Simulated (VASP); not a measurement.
Set up this calculation in VASP 6.6.1, as the native input.

```
Task                   : single point
Functional             : PBEsol
Potentials or basis    : VASP PAW PBE potentials, release 64 (Li_sv, Ce)
Cutoff                 : 750 eV
k mesh                 : 7 × 7 × 7
Occupations            : fermi-dirac, width 0.1 eV
Spin                   : no spin polarisation
Dipole correction      : no
Further INCAR settings : ALGO = Normal; EDIFF = 1e-06; NBANDS = 14
```

The structure of LiCe lies in POSCAR:

```
LiCe
1.0
    3.4671774800      0.0000000000      0.0000000000
    0.0000000000      3.4671774800      0.0000000000
    0.0000000000      0.0000000000      3.4671774800
Li Ce
1 1
Direct
    0.0000000000      0.0000000000      0.0000000000
    0.5000000000      0.5000000000      0.5000000000
```

The input as run:

INCAR

```
SYSTEM = LiCe
ALGO = Normal
EDIFF = 1E-6
ENCUT = 750
GGA = PS
GGA_COMPAT = .False.
ISIF = 2
ISMEAR = -1
LASPH = .True.
LCHARG = .False.
LMAXMIX = 6
LREAL = .False.
LWAVE = .False.
NBANDS = 14
NELM = 200
PREC = Accurate
SIGMA = 0.1
```

KPOINTS

```
k-points
0
Gamma
  7 7 7
  0 0 0
```

Potentials or basis: VASP PAW PBE potentials, release 64 (Li_sv, Ce).

Run with:

```bash
$ cat potpaw_PBE.64/Li_sv/POTCAR potpaw_PBE.64/Ce/POTCAR > POTCAR
$ mpirun -np 1 vasp_std > vasp.out
```

Results of the run:

- Pressure: 3.1 GPa
- Band gap on the k mesh: zero (an odd number of electrons rules out a gap without spin polarisation)

Caveat: the cell stands under pressure; the PAW data sets were made with another functional, which shifts forces and pressure a little; spin-orbit coupling is left out, which moves the levels of the heavy elements; semilocal functionals describe open f shells poorly, which spoils levels, moments and volumes.

It took 22 s on 1 thread of Intel(R) Xeon(R) Processor (Emerald Rapids), with other jobs on the host, peak memory 0.2 GiB.
